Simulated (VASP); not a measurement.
# Si3C3N8 (P-6) in VASP: relaxation of cell and atoms with PBE

Aim: the relaxation of cell and atoms of Si3C3N8 with PBE.

All numbers are computed with VASP 6.6.1; they aren't measurements. Logs are shortened: lines on timing, memory, paths and dates and some standing lists are left out, and cuts for length are marked.

## 1. The cell of the first run

It takes space group P-6 (No. 174, hexagonal). The conventional cell has a = 7.242 Å, b = 7.242 Å, c = 2.767 Å, α = 90.00°, β = 90.00°, γ = 120.00°. Within 2.2 Å of Si (site symmetry m) lie 4 N at 1.65 Å. Within 2.2 Å of C (site symmetry m) lie 4 N at 1.65 Å. N (site symmetry -6) has 3 Si at 1.65 Å within 2.2 Å. N (site symmetry -6) has 3 C at 1.65 Å within 2.2 Å. Within 2.2 Å of N (site symmetry m) lie 1 Si at 1.65 Å and 2 C at 1.65 Å. N (site symmetry m) has 1 C at 1.65 Å and 2 Si at 1.65 Å within 2.2 Å.

## 2. Relaxation of cell and atoms, PBE

The input, INCAR:

```
SYSTEM = Si3C3N8
ALGO = Normal
EDIFF = 1E-6
EDIFFG = -0.005
ENCUT = 600
GGA = PE
IBRION = 2
ISIF = 3
ISMEAR = -1
LASPH = .True.
LCHARG = .False.
LREAL = .False.
LWAVE = .False.
NELM = 60
NSW = 80
PREC = Accurate
SIGMA = 0.02
```

The input, KPOINTS:

```
k-points
0
Gamma
  6 6 8
  0 0 0
```

The input, POSCAR:

```
Si3C3N8
1.0
    7.2416002700      0.0000000000      0.0000000000
   -3.6208001300      6.2714098000      0.0000000000
    0.0000000000      0.0000000000      2.7665418500
Si C N
3 3 8
Direct
    0.2310824300      0.8249461500      0.5000000000
    0.1750538500      0.4061362800      0.5000000000
    0.5938637200      0.7689175700      0.5000000000
    0.4061362800      0.2310824300      0.0000000000
    0.8249461500      0.5938637200      0.0000000000
    0.7689175700      0.1750538500      0.0000000000
    0.3333333300      0.6666666700      0.5000000000
    0.6666666700      0.3333333300      0.0000000000
    0.9691944900      0.6698534000      0.5000000000
    0.2993410900      0.9691944900      0.0000000000
    0.6698534000      0.7006589100      0.0000000000
    0.3301466000      0.2993410900      0.5000000000
    0.0308055100      0.3301466000      0.0000000000
    0.7006589100      0.0308055100      0.5000000000
```

Potentials or basis: VASP PAW PBE potentials, release 64 (Si, C, N).

Started as:

```sh
$ cat potpaw_PBE.64/Si/POTCAR potpaw_PBE.64/C/POTCAR potpaw_PBE.64/N/POTCAR > POTCAR
$ mpirun -np 1 vasp_std > vasp.out
```

OUTCAR:

```text
SYSTEM = Si3C3N8
   EDIFF = 1E-6
   EDIFFG = -0.005
   ENCUT = 600
   GGA = PE
   IBRION = 2
   ISIF = 3
   ISMEAR = -1
   LASPH = .True.
   LREAL = .False.
   NELM = 60
   NSW = 80
   PREC = Accurate

 ion  position               nearest neighbor table
   1  0.231  0.825  0.500-   7 1.65   9 1.65  10 1.65  10 1.65   3 2.85   2 2.85
   2  0.175  0.406  0.500-   7 1.65  12 1.65  13 1.65  13 1.65   1 2.85   3 2.85
   3  0.594  0.769  0.500-   7 1.65  14 1.65  11 1.65  11 1.65   1 2.85   2 2.85
   4  0.406  0.231  0.000-   8 1.65  10 1.65  12 1.65  12 1.65
   5  0.825  0.594  0.000-   8 1.65  11 1.65   9 1.65   9 1.65
   6  0.769  0.175  0.000-   8 1.65  13 1.65  14 1.65  14 1.65
   7  0.333  0.667  0.500-   1 1.65   2 1.65   3 1.65
   8  0.667  0.333  0.000-   6 1.65   5 1.65   4 1.65
   9  0.969  0.670  0.500-   1 1.65   5 1.65   5 1.65
  10  0.299  0.969  0.000-   4 1.65   1 1.65   1 1.65
  11  0.670  0.701  0.000-   5 1.65   3 1.65   3 1.65
  12  0.330  0.299  0.500-   2 1.65   4 1.65   4 1.65
  13  0.031  0.330  0.000-   6 1.65   2 1.65   2 1.65
  14  0.701  0.031  0.500-   3 1.65   6 1.65   6 1.65

  LATTYP: Found a hexagonal cell.
 ALAT       =     7.2416002700
 C/A-ratio  =     0.3820345983

  Lattice vectors:

 A1 = (   7.2416002700,   0.0000000000,   0.0000000000)
 A2 = (  -3.6208001300,   6.2714098000,   0.0000000000)
 A3 = (   0.0000000000,   0.0000000000,   2.7665418500)

Analysis of symmetry for initial positions (statically):
=====================================================================
 Subroutine PRICEL returns:
 Original cell was already a primitive cell.

 Routine SETGRP: Setting up the symmetry group for a
 hexagonal supercell.

 Subroutine GETGRP returns: Found  6 space group operations
 (whereof  6 operations were pure point group operations)
 out of a pool of 24 trial point group operations.

The static configuration has the point symmetry C_3h.

Analysis of symmetry for dynamics (positions and initial velocities):
=====================================================================
 Subroutine PRICEL returns:
 Original cell was already a primitive cell.

 Routine SETGRP: Setting up the symmetry group for a
 hexagonal supercell.

 Subroutine GETGRP returns: Found  6 space group operations
 (whereof  6 operations were pure point group operations)
 out of a pool of 24 trial point group operations.

The dynamic configuration has the point symmetry C_3h.

 Subroutine INISYM returns: Found  6 space group operations
 (whereof  6 operations are pure point group operations),
 and found     1 'primitive' translations

----------------------------------------------------------------------------------------

                                     Primitive cell

  volume of cell :     125.6426

  direct lattice vectors                    reciprocal lattice vectors
     7.241600270  0.000000000  0.000000000     0.138091024  0.079726890  0.000000000
    -3.620800130  6.271409800  0.000000000     0.000000000  0.159453780  0.000000000
     0.000000000  0.000000000  2.766541850     0.000000000  0.000000000  0.361462090

  length of vectors
     7.241600270  7.241600269  2.766541850     0.159453780  0.159453780  0.361462090

  position of ions in fractional coordinates (direct lattice)
     0.231082430  0.824946150  0.500000000
     0.175053850  0.406136280  0.500000000
     0.593863720  0.768917570  0.500000000
     0.406136280  0.231082430  0.000000000
     0.824946150  0.593863720  0.000000000
     0.768917570  0.175053850  0.000000000
     0.333333330  0.666666670  0.500000000
     0.666666670  0.333333330  0.000000000
     0.969194490  0.669853400  0.500000000
     0.299341090  0.969194490  0.000000000
     0.669853400  0.700658910  0.000000000
     0.330146600  0.299341090  0.500000000
     0.030805510  0.330146600  0.000000000
     0.700658910  0.030805510  0.500000000

[... 28 lines left out ...]
     0.023015171  0.013287815  0.000000000     0.166666667  0.000000000  0.000000000
     0.000000000  0.026575630  0.000000000     0.000000000  0.166666667  0.000000000
     0.000000000  0.000000000  0.045182761     0.000000000  0.000000000  0.125000000

  Length of vectors
     0.026575630  0.026575630  0.045182761

  Shift w.r.t. Gamma in fractional coordinates (k-lattice)
     0.000000000  0.000000000  0.000000000

 Subroutine IBZKPT returns following result:
 ===========================================

 Found     40 irreducible k-points:

 Following reciprocal coordinates:
            Coordinates               Weight
  0.000000  0.000000  0.000000      1.000000
  0.166667  0.000000  0.000000      6.000000
  0.333333 -0.000000  0.000000      6.000000
  0.500000 -0.000000  0.000000      3.000000
  0.166667  0.166667  0.000000      6.000000
  0.333333  0.166667  0.000000      6.000000
[... 16 lines left out ...]
 -0.333333  0.500000 -0.250000     12.000000
  0.333333  0.333333  0.250000      4.000000
 [... further k-points ...]
   k-points           NKPTS =     40   k-points in BZ     NKDIM =     40   number of bands    NBANDS=     40
   number of dos      NEDOS =    301   number of ions     NIONS =     14
   total plane-waves  NPLWV =  86400
   dimension x,y,z NGX =    60 NGY =   60 NGZ =   24
   dimension x,y,z NGXF=   120 NGYF=  120 NGZF=   48
   ions per type =               3   3   8
   NGX,Y,Z   is equivalent  to a cutoff of  13.77, 13.77, 14.42 a.u.
   NGXF,Y,Z  is equivalent  to a cutoff of  27.55, 27.55, 28.84 a.u.
 SYSTEM =  Si3C3N8
   PREC   = accura    normal or accurate (medium, high low for compatibility)
   ISTART =      0    job   : 0-new  1-cont  2-samecut
   ICHARG =      2    charge: 1-file 2-atom 10-const
   ISPIN  =      1    spin polarized calculation?
   LNONCOLLINEAR =      F non collinear calculations
   LSORBIT =      F    spin-orbit coupling
   LASPH  =      T    aspherical Exc in radial PAW
   ENCUT  =  600.0 eV  44.10 Ry    6.64 a.u.  14.46 14.46  5.53*2*pi/ulx,y,z
   NELM   =     60;   NELMIN=  2; NELMDL= -5     # of ELM steps
   EDIFF  = 0.1E-05   stopping-criterion for ELM
   LREAL  =      F    real-space projection
   EDIFFG = -.5E-02   stopping-criterion for IOM
   NSW    =     80    number of steps for IOM
   IBRION =      2    ionic relax: 0-MD 1-quasi-New 2-CG
   NFREE  =      1    steps in history (QN), initial steepest desc. (CG)
   ISIF   =      3    stress and relaxation
   ISYM   =      2    0-nonsym 1-usesym 2-fastsym
   POTIM  = 0.5000    time-step for ionic-motion
   TEBEG  =    0.0;   TEEND  =   0.0 temperature during run
   PSTRESS=    0.0 pullay stress
   NELECT =      64.0000    total number of electrons
   NUPDOWN=      -1.0000    fix difference up-down
   EMIN   =  10.00;   EMAX   =-10.00  energy-range for DOS
   EFERMI =   0.00;   METHOD = LEGACY
   ISMEAR =    -1;   SIGMA  =   0.02  broadening in eV -4-tet -1-fermi 0-gaus
   EFERMI_NEDOS =   21; number of points for ismear=-14 and -15
   IALGO  =     38    algorithm
   IMIX   =      4    mixing-type and parameters
     AMIX     =   0.40;   BMIX     =  1.00
     AMIX_MAG =   1.60;   BMIX_MAG =  1.00
  volume/ion in A,a.u.               =       8.97        60.56
  Fermi-wavevector in a.u.,A,eV,Ry     =   1.307442  2.470708 23.257868  1.709405
  Thomas-Fermi vector in A             =   2.438177
   LORBIT       =      0    0 simple, 1 ext, 2 COOP (PROOUT), +10 PAW based schemes
   GGA     = PE    functional components
   LHFCALC =     F    Hartree Fock is set to
   AEXX    =    0.0000 exact exchange contribution
   IVDW    =     0    specifies the selected vdW correction
   LEPSILON=     F    determine dielectric tensor
   LRPA    =     F    only Hartree local field effects (RPA)
 conjugate gradient relaxation of ions
 non-spin polarized calculation
  energy-cutoff  :      600.00
  volume of cell :      125.64
 maximum number of plane-waves:      4229
 NGX is ok and might be reduce to    60

--------------------------------------- Ionic step        1  -------------------------------------------

 number of electron      64.0000005 magnetization

 Free energy of the ion-electron system (eV)
  ---------------------------------------------------
  ext. energy  EPLUGINS =         0.00000000
  ---------------------------------------------------
  free energy    TOTEN  =      -107.14499181 eV

  energy without entropy =     -107.14499181  energy(sigma->0) =     -107.14499181

------------------------ aborting loop because EDIFF is reached ----------------------------------------

  FORCE on cell =-STRESS in cart. coord.  units (eV):
  Direction    XX          YY          ZZ          XY          YZ          ZX
  --------------------------------------------------------------------------------------
  -------------------------------------------------------------------------------------
  Total       -4.0878377     -4.0878377     -6.9427400     -0.0000008      0.0000000      0.0000000
  in kB      -52.1275422    -52.1275423    -88.5328638     -0.0000104      0.0000000      0.0000000
  external PRESSURE =     -64.2626494 kB  Pullay stress =       0.0000000 kB
[... 125 lines left out ...]
  FREE ENERGIE OF THE ION-ELECTRON SYSTEM (eV)
  ---------------------------------------------------
  free  energy   TOTEN  =      -110.2417941446 eV

  energy  without entropy=     -110.2417941446  energy(sigma->0) =     -110.24179414

[... ionic steps 4 to 31 ...]

--------------------------------------- Ionic step       32  -------------------------------------------

 number of electron      63.9999997 magnetization

------------------------ aborting loop because EDIFF is reached ----------------------------------------
[... 91 lines left out ...]
--------------------------------------- Ionic step       34  -------------------------------------------

 number of electron      63.9999997 magnetization

 Free energy of the ion-electron system (eV)
  ---------------------------------------------------
  ext. energy  EPLUGINS =         0.00000000
  ---------------------------------------------------
  free energy    TOTEN  =      -111.30369818 eV

  energy without entropy =     -111.30369818  energy(sigma->0) =     -111.30369818

 E-fermi :   8.1152     XC(G=0): -11.5475

 val. band max:        7.7089593480   @ k =   0.0000   0.0000   0.1250
 cond. band min:       9.9264760447   @ k =   0.0000   0.0000   0.0000
 fundamental gap:      2.2175166968
 Fermi energy:         8.1152116702

 k-point     1 :       0.0000    0.0000    0.0000
  band No.  band energies     occupation
      1     -13.9569      2.00000
      2     -12.0786      2.00000
      3     -12.0786      2.00000
      4     -10.5020      2.00000
      5      -9.7526      2.00000
      6      -9.7526      2.00000
[... 1021 lines left out ...]
     39      14.5068      0.00000
     40      14.5994      0.00000

 [... further k-points ...]

------------------------ aborting loop because EDIFF is reached ----------------------------------------

  FORCE on cell =-STRESS in cart. coord.  units (eV):
  Direction    XX          YY          ZZ          XY          YZ          ZX
  --------------------------------------------------------------------------------------
  -------------------------------------------------------------------------------------
  Total       -0.0094647     -0.0094647     -0.0084074      0.0000000      0.0000000      0.0000000
  in kB       -0.1302264     -0.1302264     -0.1156784      0.0000004      0.0000000      0.0000000
  external PRESSURE =      -0.1253771 kB  Pullay stress =       0.0000000 kB
[... 29 lines left out ...]
  FREE ENERGIE OF THE ION-ELECTRON SYSTEM (eV)
  ---------------------------------------------------
  free  energy   TOTEN  =      -111.3036981792 eV

  energy  without entropy=     -111.3036981792  energy(sigma->0) =     -111.30369818

 reached required accuracy - stopping structural energy minimisation
```

It took 44 min on 1 thread of Intel Xeon 6975P-C (Granite Rapids), shared host; peak memory 0.42 GiB.

Results:

| Item | Value |
| --- | --- |
| Free energy | -111.3037 eV |
| Relaxed volume | 8.32 Å³/atom |
| Relaxed cell | a = 7.081 Å, b = 7.081 Å, c = 2.681 Å, α = 90.00°, β = 90.00°, γ = 120.00° |
| Space group after relaxing (to 0.1 Å) | P-6 (No. 174) |
| Energy gained by relaxing | 297.1 meV/atom |
| Ionic steps | 34 |
| Pressure after relaxing | 0.0 GPa |
| Largest force after relaxing | 0.004 eV/Å |
| Band gap on the k mesh | 2.22 eV (least direct gap 2.40 eV) |

Forces on the atoms (eV/Å):
```
Si  -0.002  0.002  0.000
Si  -0.001 -0.003  0.000
Si   0.003  0.000  0.000
C    0.001  0.001  0.000
C    0.000 -0.001  0.000
C   -0.001  0.000  0.000
N    0.000  0.000  0.000
N    0.000  0.000  0.000
N    0.001 -0.001  0.000
N   -0.003 -0.002  0.000
N    0.000  0.004  0.000
N    0.000  0.002  0.000
N    0.003 -0.002  0.000
N   -0.002 -0.001  0.000
```

Step by step:
```csv
step,energy change (eV),largest force (eV/Å),pressure (GPa),volume (Å³)
1,0.0000,6.0533,-6.43,125.64
2,-0.2529,8.6022,4.98,119.21
3,-3.0968,3.1301,-9.31,122.17
4,-2.6502,4.7020,17.84,112.56
5,-3.8591,1.6029,0.30,117.71
6,-3.8370,2.1902,-0.04,117.42
7,-4.0086,0.8021,-0.35,117.57
8,-4.0520,0.6947,-0.31,117.29
9,-4.0534,0.5316,-0.33,117.33
10,-4.0917,0.3040,0.33,116.97
11,-4.0924,0.3293,0.45,116.92
12,-4.1069,0.2781,0.11,117.05
13,-4.1072,0.2755,0.05,117.07
14,-4.1206,0.2374,-0.51,117.19
15,-4.1254,0.4232,-1.11,117.31
16,-4.1335,0.3128,-0.93,117.18
17,-4.1419,0.2700,-0.54,116.91
18,-4.1421,0.3307,-0.45,116.85
19,-4.1488,0.2149,0.02,116.62
20,-4.1525,0.1297,0.61,116.33
21,-4.1526,0.1473,0.73,116.27
22,-4.1546,0.1039,0.25,116.44
23,-4.1553,0.0966,-0.18,116.60
24,-4.1554,0.1069,-0.26,116.63
25,-4.1565,0.0581,-0.24,116.62
26,-4.1568,0.1083,-0.22,116.61
27,-4.1578,0.0615,-0.09,116.54
28,-4.1582,0.0545,0.06,116.46
29,-4.1582,0.0668,0.08,116.45
30,-4.1586,0.0258,0.07,116.43
31,-4.1586,0.0290,0.07,116.42
32,-4.1587,0.0088,-0.01,116.45
33,-4.1587,0.0075,-0.02,116.45
34,-4.1587,0.0039,-0.01,116.44
```

Final structure:
```cif
data_structure
_symmetry_space_group_name_H-M 'P 1'
_symmetry_Int_Tables_number 1
_cell_length_a 7.0813
_cell_length_b 7.0813
_cell_length_c 2.6814
_cell_angle_alpha 90.000
_cell_angle_beta 90.000
_cell_angle_gamma 120.000
_cell_volume 116.44
loop_
_atom_site_label
_atom_site_type_symbol
_atom_site_fract_x
_atom_site_fract_y
_atom_site_fract_z
_atom_site_occupancy
Si1 Si 0.22606 0.83578 0.50000 1
Si2 Si 0.16422 0.39028 0.50000 1
Si3 Si 0.60972 0.77394 0.50000 1
C1 C 0.42612 0.23789 0.00000 1
C2 C 0.81177 0.57388 0.00000 1
C3 C 0.76211 0.18823 0.00000 1
N1 N 0.33333 0.66667 0.50000 1
N2 N 0.66667 0.33333 0.00000 1
N3 N 0.94878 0.63641 0.50000 1
N4 N 0.30291 0.00387 0.00000 1
N5 N 0.70096 0.69709 0.00000 1
N6 N 0.36359 0.31237 0.50000 1
N7 N 0.99613 0.29904 0.00000 1
N8 N 0.68763 0.05122 0.50000 1
```

A k mesh can miss the band edges.
